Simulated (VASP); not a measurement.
# CoSn3 (Pm-3m) in VASP: further runs

Runs on CoSn3. Level: PBEsol. Tasks: single point.

Everything below comes from runs of VASP 6.6.1. Logs are shortened: lines on timing, memory, paths and dates and some standing lists are left out, and cuts for length are marked.

**1. The cell of the first run**

The structure is cubic, space group Pm-3m (No. 221). Conventional cell: a = 4.398 Å, b = 4.398 Å, c = 4.398 Å, α = 90.00°, β = 90.00°, γ = 90.00°. Sn (site symmetry 4/mmm) has 8 Sn at 3.11 Å and 4 Co at 3.11 Å within 4.1 Å. Co (site symmetry m-3m) has 12 Sn at 3.11 Å within 4.1 Å.

**2. Single point, PBEsol, collinear spin, ferromagnetic start**

The input, INCAR:

```
SYSTEM = CoSn3
PREC = Accurate
ENCUT = 520
EDIFF = 1E-6
ISMEAR = 0
SIGMA = 0.1
LREAL = .FALSE.
LASPH = .TRUE.
NELM = 150
ALGO = Normal
ISIF = 2
LWAVE = .FALSE.
LCHARG = .FALSE.
ISPIN = 2
MAGMOM = -0.03 -0.03 -0.03 1.04
LORBIT = 11
NUPDOWN = 0.75
LMAXMIX = 4
GGA = PS
NBANDS = 38
```

The input, KPOINTS:

```
regular mesh
0
G
  10 10 10
  0 0 0
```

The input, POSCAR:

```
CoSn3
1.0
    4.3976643244      0.0000000000      0.0000000000
    0.0000000000      4.3976643244      0.0000000000
    0.0000000000      0.0000000000      4.3976643244
Sn Co
3 1
Direct
    0.0000000000      0.5000000000      0.5000000000
    0.5000000000      0.0000000000      0.5000000000
    0.5000000000      0.5000000000      0.0000000000
    0.0000000000      0.0000000000      0.0000000000
```

Potentials or basis: VASP PAW PBE potentials, release 64 (Sn_d, Co).

Command:

```bash
cat potpaw_PBE.64/Sn_d/POTCAR potpaw_PBE.64/Co/POTCAR > POTCAR
mpirun -np 1 vasp_std > vasp.out
```

OUTCAR:

```text
SYSTEM = CoSn3
   PREC = Accurate
   ENCUT = 520
   EDIFF = 1E-6
   ISMEAR = 0
   LREAL = .FALSE.
   LASPH = .TRUE.
   NELM = 150
   ISIF = 2
   ISPIN = 2
   LORBIT = 11
   NUPDOWN = 0.75
   GGA = PS

 ion  position               nearest neighbor table
   1  0.000  0.500  0.500-   2 3.11   3 3.11   4 3.11   3 3.11   4 3.11   2 3.11   4 3.11   4 3.11
                             2 3.11   3 3.11   3 3.11   2 3.11
   2  0.500  0.000  0.500-   1 3.11   3 3.11   4 3.11   3 3.11   4 3.11   1 3.11   3 3.11   3 3.11
                             1 3.11   4 3.11   4 3.11   1 3.11
   3  0.500  0.500  0.000-   1 3.11   2 3.11   4 3.11   1 3.11   2 3.11   2 3.11   4 3.11   2 3.11
                             1 3.11   4 3.11   1 3.11   4 3.11
   4  0.000  0.000  0.000-   1 3.11   2 3.11   3 3.11   1 3.11   2 3.11   1 3.11   3 3.11   1 3.11
                             2 3.11   3 3.11   2 3.11   3 3.11

  LATTYP: Found a simple cubic cell.
 ALAT       =     4.3976643244

  Lattice vectors:

 A1 = (   4.3976643244,   0.0000000000,   0.0000000000)
 A2 = (   0.0000000000,   4.3976643244,   0.0000000000)
 A3 = (   0.0000000000,   0.0000000000,   4.3976643244)

Analysis of symmetry for initial positions (statically):
=====================================================================
 Subroutine PRICEL returns:
 Original cell was already a primitive cell.

 Routine SETGRP: Setting up the symmetry group for a
 simple cubic supercell.

 Subroutine GETGRP returns: Found 48 space group operations
 (whereof 48 operations were pure point group operations)
 out of a pool of 48 trial point group operations.

The static configuration has the point symmetry O_h .

Analysis of symmetry for dynamics (positions and initial velocities):
=====================================================================
 Subroutine PRICEL returns:
 Original cell was already a primitive cell.

 Routine SETGRP: Setting up the symmetry group for a
 simple cubic supercell.

 Subroutine GETGRP returns: Found 48 space group operations
 (whereof 48 operations were pure point group operations)
 out of a pool of 48 trial point group operations.

The dynamic configuration has the point symmetry O_h .

Analysis of structural, dynamic, and magnetic symmetry:
=====================================================================
 Subroutine PRICEL returns:
 Original cell was already a primitive cell.

 Routine SETGRP: Setting up the symmetry group for a
 simple cubic supercell.

 Subroutine GETGRP returns: Found 48 space group operations
 (whereof 48 operations were pure point group operations)
 out of a pool of 48 trial point group operations.

The overall configuration has the point symmetry O_h .
[... 134 lines left out ...]
 spin polarized calculation
 Gauss-broadening in eV      SIGMA  =   0.10
  energy-cutoff  :      520.00
  volume of cell :       85.05
 maximum number of plane-waves:      2320
 NGX is ok and might be reduce to    36

 number of electron      50.9999991 magnetization       0.7499957

 Free energy of the ion-electron system (eV)
  ---------------------------------------------------
  ext. energy  EPLUGINS =         0.00000000
  ---------------------------------------------------
  free energy    TOTEN  =       -18.77518074 eV

  energy without entropy =      -18.75385023  energy(sigma->0) =      -18.76451549

 E-fermi :   9.3533     XC(G=0): -11.3172

 val. band max:        9.3471588748   @ k =   0.5000   0.1000   0.0000
 cond. band min:       9.1630292980   @ k =   0.5000   0.1000   0.0000
 fundamental gap:     -0.1841295769
 Fermi energy:         9.1624413356

 spin component 1

 k-point     1 :       0.0000    0.0000    0.0000
  band No.  band energies     occupation
      1     -12.4447      1.00000
      2     -12.4447      1.00000
      3     -12.4447      1.00000
      4     -12.4309      1.00000
      5     -12.2461      1.00000
      6     -12.2461      1.00000
[... 949 lines left out ...]
     36      18.6908      0.00000
     37      19.5015      0.00000

 [... further k-points ...]

 spin component 2

 k-point     1 :       0.0000    0.0000    0.0000
  band No.  band energies     occupation
      1     -12.4500      1.00000
      2     -12.4500      1.00000
      3     -12.4500      1.00000
      4     -12.4344      1.00000
      5     -12.2544      1.00000
      6     -12.2544      1.00000
[... 949 lines left out ...]
     36      18.7224      0.00000
     37      19.4843      0.00000

 [... further k-points ...]

 [bands above 37 left out]

------------------------ aborting loop because EDIFF is reached ----------------------------------------

  FORCE on cell =-STRESS in cart. coord.  units (eV):
  Direction    XX          YY          ZZ          XY          YZ          ZX
  --------------------------------------------------------------------------------------
  -------------------------------------------------------------------------------------
  Total       -0.3675103     -0.3675103     -0.3675103      0.0000000      0.0000000     -0.0000000
  in kB       -6.9233108     -6.9233108     -6.9233108      0.0000000      0.0000000     -0.0000000
  external PRESSURE =      -6.9233108 kB  Pullay stress =       0.0000000 kB

 VOLUME and BASIS-vectors are now :
 -----------------------------------------------------------------------------
  energy-cutoff  :      520.00
  volume of cell :       85.05
      direct lattice vectors                 reciprocal lattice vectors
     4.397664324  0.000000000  0.000000000     0.227393436  0.000000000  0.000000000
     0.000000000  4.397664324  0.000000000     0.000000000  0.227393436  0.000000000
     0.000000000  0.000000000  4.397664324     0.000000000  0.000000000  0.227393436

 POSITION                                       TOTAL-FORCE (eV/Angst)
 -----------------------------------------------------------------------------------
      0.00000      2.19883      2.19883         0.000000      0.000000      0.000000
      2.19883      0.00000      2.19883         0.000000      0.000000      0.000000
      2.19883      2.19883      0.00000         0.000000      0.000000      0.000000
      0.00000      0.00000      0.00000         0.000000      0.000000      0.000000
 -----------------------------------------------------------------------------------
    total drift:                                0.000000      0.000000      0.000000

  FREE ENERGIE OF THE ION-ELECTRON SYSTEM (eV)
  ---------------------------------------------------
  free  energy   TOTEN  =       -18.7751807423 eV

  energy  without entropy=      -18.7538502288  energy(sigma->0) =      -18.76451549

 total charge

# of ion       s       p       d       tot
------------------------------------------
    1        1.251   1.001  10.014  12.266
    2        1.251   1.001  10.014  12.266
    3        1.251   1.001  10.014  12.266
    4        0.323   0.185   7.387   7.895
--------------------------------------------------
tot          4.076   3.188  37.429  44.693

 magnetization (x)

# of ion       s       p       d       tot
------------------------------------------
    1        0.003  -0.028  -0.005  -0.029
    2        0.003  -0.028  -0.005  -0.029
    3        0.003  -0.028  -0.005  -0.029
    4       -0.002   0.002   0.934   0.935
--------------------------------------------------
tot          0.008  -0.081   0.920   0.847
```

It took 4 min on 1 thread of Intel Xeon Platinum 8124M at 3.00GHz (Skylake/Cascade Lake), shared host; peak memory 0.41 GiB.

Results:

| Property | Result |
| --- | --- |
| Free energy | -18.7752 eV |
| Pressure | -0.7 GPa |
| Net moment | 0.75 μB per cell |
| Site moments | Sn -0.03; Co +0.94 μB |
| Valence electrons inside the program's atomic spheres | Sn 12.27; Co 7.89 |

Caveat: the PAW data sets were made with another functional, which shifts forces and pressure a little; spin-orbit coupling is left out, which moves the levels of the heavy elements; the total moment is fixed, so each spin has its own Fermi level and the state may be an excited one.

**3. Single point, PBEsol, collinear spin, ferromagnetic start**

The input, INCAR:

```
PREC     = Accurate       # precision mode
ENCUT    = 520            # plane-wave cutoff, eV
EDIFF    = 1E-6           # SCF threshold, eV
ISMEAR   = 0              # smearing method
SIGMA    = 0.1            # smearing width, eV
LREAL    = False          # projectors in reciprocal space
LASPH    = True           # aspherical terms in the spheres
NELM     = 150            # most SCF steps
ALGO     = Normal         # electronic algorithm
ISIF     = 2              # what is computed and relaxed
LWAVE    = False          # write WAVECAR
LCHARG   = False          # write CHGCAR
ISPIN    = 2              # spin polarisation
MAGMOM   = 0 0 0 2        # initial moments
LORBIT   = 11             # projections on sites
LMAXMIX  = 4              # l up to which the mixer works
GGA      = PS             # functional
NBANDS   = 38             # bands
```

The input, KPOINTS:

```
Automatic mesh
0
Gamma
  10 10 10
```

The input, POSCAR:

```
CoSn3
1.0
    4.3976643260      0.0000000000      0.0000000000
    0.0000000000      4.3976643260      0.0000000000
    0.0000000000      0.0000000000      4.3976643260
Sn Co
3 1
Direct
    0.0000000000      0.5000000000      0.5000000000
    0.5000000000      0.0000000000      0.5000000000
    0.5000000000      0.5000000000      0.0000000000
    0.0000000000      0.0000000000      0.0000000000
```

Potentials or basis: VASP PAW PBE potentials, release 64 (Sn_d, Co).

Command:

```bash
cat potpaw_PBE.64/Sn_d/POTCAR potpaw_PBE.64/Co/POTCAR > POTCAR
mpirun -np 1 vasp_std > vasp.out
```

OUTCAR:

```text
PREC = Accurate
   ENCUT = 520
   EDIFF = 1E-6
   ISMEAR = 0
   LREAL = False
   LASPH = True
   NELM = 150
   ISIF = 2
   ISPIN = 2
   LORBIT = 11
   GGA = PS

 ion  position               nearest neighbor table
   1  0.000  0.500  0.500-   2 3.11   3 3.11   4 3.11   3 3.11   4 3.11   2 3.11   4 3.11   4 3.11
                             2 3.11   3 3.11   3 3.11   2 3.11
   2  0.500  0.000  0.500-   1 3.11   3 3.11   4 3.11   3 3.11   4 3.11   1 3.11   3 3.11   3 3.11
                             1 3.11   4 3.11   4 3.11   1 3.11
   3  0.500  0.500  0.000-   1 3.11   2 3.11   4 3.11   1 3.11   2 3.11   2 3.11   4 3.11   2 3.11
                             1 3.11   4 3.11   1 3.11   4 3.11
   4  0.000  0.000  0.000-   1 3.11   2 3.11   3 3.11   1 3.11   2 3.11   1 3.11   3 3.11   1 3.11
                             2 3.11   3 3.11   2 3.11   3 3.11

  LATTYP: Found a simple cubic cell.
 ALAT       =     4.3976643260

  Lattice vectors:

 A1 = (   4.3976643260,   0.0000000000,   0.0000000000)
 A2 = (   0.0000000000,   4.3976643260,   0.0000000000)
 A3 = (   0.0000000000,   0.0000000000,   4.3976643260)

Analysis of symmetry for initial positions (statically):
=====================================================================
 Subroutine PRICEL returns:
 Original cell was already a primitive cell.

 Routine SETGRP: Setting up the symmetry group for a
 simple cubic supercell.

 Subroutine GETGRP returns: Found 48 space group operations
 (whereof 48 operations were pure point group operations)
 out of a pool of 48 trial point group operations.

The static configuration has the point symmetry O_h .

Analysis of symmetry for dynamics (positions and initial velocities):
=====================================================================
 Subroutine PRICEL returns:
 Original cell was already a primitive cell.

 Routine SETGRP: Setting up the symmetry group for a
 simple cubic supercell.

[... 170 lines left out ...]

 E-fermi :   9.2970     XC(G=0): -11.3179

 val. band max:        9.2937013228   @ k =   0.5000   0.1000   0.1000
 cond. band min:       9.3012323559   @ k =   0.5000   0.4000   0.0000
 fundamental gap:      0.0075310331
 Fermi energy:         9.2969637914

 spin component 1

 k-point     1 :       0.0000    0.0000    0.0000
  band No.  band energies     occupation
      1     -12.4159      1.00000
      2     -12.4159      1.00000
      3     -12.4159      1.00000
      4     -12.4013      1.00000
      5     -12.2200      1.00000
      6     -12.2200      1.00000
[... 949 lines left out ...]
     36      18.6419      0.00000
     37      19.4809      0.00000

 [... further k-points ...]

 spin component 2

 k-point     1 :       0.0000    0.0000    0.0000
  band No.  band energies     occupation
      1     -12.4128      1.00000
      2     -12.4128      1.00000
      3     -12.4128      1.00000
      4     -12.3953      1.00000
      5     -12.2221      1.00000
      6     -12.2221      1.00000
[... 949 lines left out ...]
     36      18.7363      0.00000
     37      19.5065      0.00000

 [... further k-points ...]

 [bands above 37 left out]

------------------------ aborting loop because EDIFF is reached ----------------------------------------

  FORCE on cell =-STRESS in cart. coord.  units (eV):
  Direction    XX          YY          ZZ          XY          YZ          ZX
  --------------------------------------------------------------------------------------
  -------------------------------------------------------------------------------------
  Total       -0.0228147     -0.0228147     -0.0228147     -0.0000000     -0.0000000     -0.0000000
  in kB       -0.4297934     -0.4297934     -0.4297934     -0.0000000     -0.0000000     -0.0000000
  external PRESSURE =      -0.4297934 kB  Pullay stress =       0.0000000 kB

 VOLUME and BASIS-vectors are now :
 -----------------------------------------------------------------------------
  energy-cutoff  :      520.00
  volume of cell :       85.05
      direct lattice vectors                 reciprocal lattice vectors
     4.397664326  0.000000000  0.000000000     0.227393436  0.000000000  0.000000000
     0.000000000  4.397664326  0.000000000     0.000000000  0.227393436  0.000000000
     0.000000000  0.000000000  4.397664326     0.000000000  0.000000000  0.227393436

 POSITION                                       TOTAL-FORCE (eV/Angst)
 -----------------------------------------------------------------------------------
      0.00000      2.19883      2.19883         0.000000      0.000000      0.000000
      2.19883      0.00000      2.19883         0.000000      0.000000      0.000000
      2.19883      2.19883      0.00000         0.000000      0.000000      0.000000
      0.00000      0.00000      0.00000         0.000000      0.000000      0.000000
 -----------------------------------------------------------------------------------
    total drift:                                0.000000      0.000000      0.000000

  FREE ENERGIE OF THE ION-ELECTRON SYSTEM (eV)
  ---------------------------------------------------
  free  energy   TOTEN  =       -18.8003940654 eV

  energy  without entropy=      -18.7801492527  energy(sigma->0) =      -18.79027166

 total charge

# of ion       s       p       d       tot
------------------------------------------
    1        1.252   1.004  10.014  12.270
    2        1.252   1.004  10.014  12.270
    3        1.252   1.004  10.014  12.270
    4        0.332   0.190   7.354   7.876
--------------------------------------------------
tot          4.088   3.203  37.396  44.686

 magnetization (x)

# of ion       s       p       d       tot
------------------------------------------
    1        0.014  -0.014  -0.002  -0.003
    2        0.014  -0.014  -0.002  -0.003
    3        0.014  -0.014  -0.002  -0.003
    4        0.011   0.009   1.272   1.292
--------------------------------------------------
tot          0.052  -0.033   1.266   1.285
```

OSZICAR:

```text
N       E                     dE             d eps       ncg     rms          rms(c)
DAV:   1     0.499022870035E+03    0.49902E+03   -0.23324E+04  8954   0.212E+03
DAV:   2     0.526728653497E+02   -0.44635E+03   -0.42954E+03  8512   0.536E+02
DAV:   3    -0.167795472064E+02   -0.69452E+02   -0.67497E+02  9308   0.178E+02
DAV:   4    -0.200593522609E+02   -0.32798E+01   -0.32634E+01  9884   0.421E+01
DAV:   5    -0.201754820586E+02   -0.11613E+00   -0.11611E+00 12056   0.724E+00    0.152E+01
DAV:   6    -0.368023282162E+02   -0.16627E+02   -0.60159E+01  9840   0.665E+01    0.426E+01
DAV:   7    -0.206358423905E+02    0.16166E+02   -0.17950E+01  9386   0.449E+01    0.158E+01
DAV:   8    -0.187870864285E+02    0.18488E+01   -0.34597E+00 10536   0.162E+01    0.263E+00
DAV:   9    -0.187995286874E+02   -0.12442E-01   -0.48357E-01  9710   0.375E+00    0.101E+00
DAV:  10    -0.188006234040E+02   -0.10947E-02   -0.27781E-02 10436   0.115E+00    0.390E-01
DAV:  11    -0.188009880901E+02   -0.36469E-03   -0.40657E-03 10988   0.545E-01    0.301E-01
DAV:  12    -0.188004459918E+02    0.54210E-03   -0.10152E-03 10266   0.308E-01    0.846E-02
DAV:  13    -0.188004451019E+02    0.88989E-06   -0.23029E-04 11582   0.101E-01    0.937E-02
DAV:  14    -0.188004021535E+02    0.42948E-04   -0.49580E-05  8904   0.669E-02    0.364E-02
DAV:  15    -0.188003946859E+02    0.74677E-05   -0.87151E-06  9230   0.239E-02    0.102E-02
DAV:  16    -0.188003940654E+02    0.62048E-06   -0.13324E-06  5916   0.692E-03
   1 F= -.18800394E+02 E0= -.18790272E+02  d E =-.202448E-01  mag=     1.2481
```

stdout:

```text
POSCAR found type information on POSCAR SnCo
 POSCAR found :  2 types and       4 ions
 scaLAPACK will be used
 -----------------------------------------------------------------------------
|                                                                             |
|                                                                             |
|     You enforced a specific xc type in the INCAR file but a different       |
|     I HOPE YOU KNOW WHAT YOU ARE DOING!                                     |
|                                                                             |
 -----------------------------------------------------------------------------

 LDA part: xc-table for (Slater+PW92), standard interpolation
 POSCAR, INCAR and KPOINTS ok, starting setup
 FFT: planning ... GRIDC
 FFT: planning ... GRID_SOFT
 FFT: planning ... GRID
 WAVECAR not read
 entering main loop
```

Wall time 4.6 min (1 thread of Intel Xeon 8481C, shared host); peak memory 0.41 GiB.

Results:

```yaml
Free_energy: -18.8004 eV
Pressure: 0.0 GPa
Net_moment: 1.25 μB per cell
Site_moments: Sn -0.00; Co +1.29 μB
Valence_electrons_inside_the_program's_atomic_spheres: Sn 12.27; Co 7.88
```

Caveat: the PAW data sets were made with another functional, which shifts forces and pressure a little; spin-orbit coupling is left out, which moves the levels of the heavy elements.
